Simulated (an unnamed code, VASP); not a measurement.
Given: the input of a run of VASP 6.6.1 on BN.

POSCAR

```
BN
1.0
    0.0000000000      3.4953158300      2.1660912400
    1.2516321000      0.0000000000      2.1660912400
    1.2516321000      3.4953158300      0.0000000000
N B
1 1
Direct
    0.6666513400      0.6666513400      0.3333486600
    0.0000486500      0.0000486500      0.9999513500
```

File INCAR.step1:

```
ALGO     = Normal         # electronic algorithm
EDIFF    = 1E-5           # SCF threshold, eV
ENCUT    = 600            # plane-wave cutoff, eV
GGA      = PE             # functional
ISMEAR   = -1             # smearing method
KPAR     = 4            
LASPH    = True           # aspherical terms in the spheres
LCHARG   = False          # write CHGCAR
LREAL    = False          # projectors in reciprocal space
LWAVE    = True           # write WAVECAR
NBANDS   = 11             # bands
NELM     = 100            # most SCF steps
PREC     = Accurate       # precision mode
SIGMA    = 0.05           # smearing width, eV
```

INCAR.step2

```
AEXX     = 0.25           # exact-exchange fraction
ALGO     = Normal         # electronic algorithm
EDIFF    = 1E-6           # SCF threshold, eV
EDIFFG   = -0.01          # ionic threshold
ENCUT    = 600            # plane-wave cutoff, eV
GGA      = PS             # functional
IBRION   = 2              # ionic algorithm
ISIF     = 3              # what is computed and relaxed
ISMEAR   = -1             # smearing method
ISTART   = 1            
KPAR     = 4            
LASPH    = True           # aspherical terms in the spheres
LCHARG   = False          # write CHGCAR
LHFCALC  = True           # exact exchange
LREAL    = False          # projectors in reciprocal space
LWAVE    = False          # write WAVECAR
NELM     = 100            # most SCF steps
NSW      = 60             # ionic steps
PREC     = Accurate       # precision mode
PRECFOCK = Normal       
SIGMA    = 0.05           # smearing width, eV
```

KPOINTS

```
k-points
0
Gamma
  7 7 7
```

Potentials or basis: VASP PAW PBE potentials, release 64 (N, B).

Run with:

```console
$ cat potpaw_PBE.64/N/POTCAR potpaw_PBE.64/B/POTCAR > POTCAR
$ cp INCAR.step1 INCAR
$ mpirun -np 4 vasp_std > vasp.out
$ cp INCAR.step2 INCAR
$ mpirun -np 4 vasp_std > vasp.out
```

Translate it to the unnamed code. Potentials there: unnamed-code PAW.

As run (the cutoff follows the program's own potentials):

File input:

```
crystal:
  lattice:
    - [0.0, 3.49531583, 2.16609124]
    - [1.2516321, 0.0, 2.16609124]
    - [1.2516321, 3.49531583, 0.0]
  atoms:
    - { symbol: "N", position: [0.66665134, 0.66665134, 0.33334866] }
    - { symbol: B, position: [4.865e-05, 4.865e-05, 0.99995135] }
hamiltonian:
  xc: { exchange: pbesol, correlation: pbesol, exx: { coeff: 0.25 } }
  pseudopotentials: { kind: paw }
kpoints:
  mp_grid: { grid: [7, 7, 7] }
scf:
  occupations: { method: fermi_dirac, width: 0.05 }
output:
  forces: true
  stress: true
  eigenvalues: true
relax:
  f_tol: 0.01
  max_steps: 40
  cell: { stress_tol: 0.05 }
```

Both were run:

|  | VASP | unnamed code | unnamed code less VASP |
| --- | --- | --- | --- |
| gap on the k mesh at the Fermi level, each at its own relaxed structure (eV) | 6.14 | 6.18 | +0.046 |
| relaxed volume (Å³/atom) | 9.39 | 9.46 | +0.070 |
| relaxed length of the cell vector where the two differ most in proportion (Å) | 3.710 | 3.738 | +0.0276 |

VASP's potentials were made for PBE, not for PBEsol-based global hybrid.

The k mesh is coarse, so the values compare programs but aren't converged. Noted on the unnamed code's run: odd divisions of the mesh miss points on the zone boundary, where band edges often lie, so the gap on the mesh can be too wide; the plane-wave basis is chosen anew once the cell has moved, so the energies of steps on either side of that aren't comparable.

Run times:

|  | VASP | unnamed code |
| --- | --- | --- |
| wall time | not given | 56 s |
| run on | 4 cores (one MPI rank each) | 2 threads |
| processor | virtual AMD Turin | AMD EPYC 7R13 (Zen 3) |
| GPUs | none | 1 NVIDIA H100 GPU |
| launch command | `mpirun -np 4 vasp_std > vasp.out` | not recorded |

Each time is that of a single run on a shared host, so it is rough. The unnamed code's time covers its whole relaxation, of 7 steps. The unnamed code was a development build. These times show the scale of the cost.
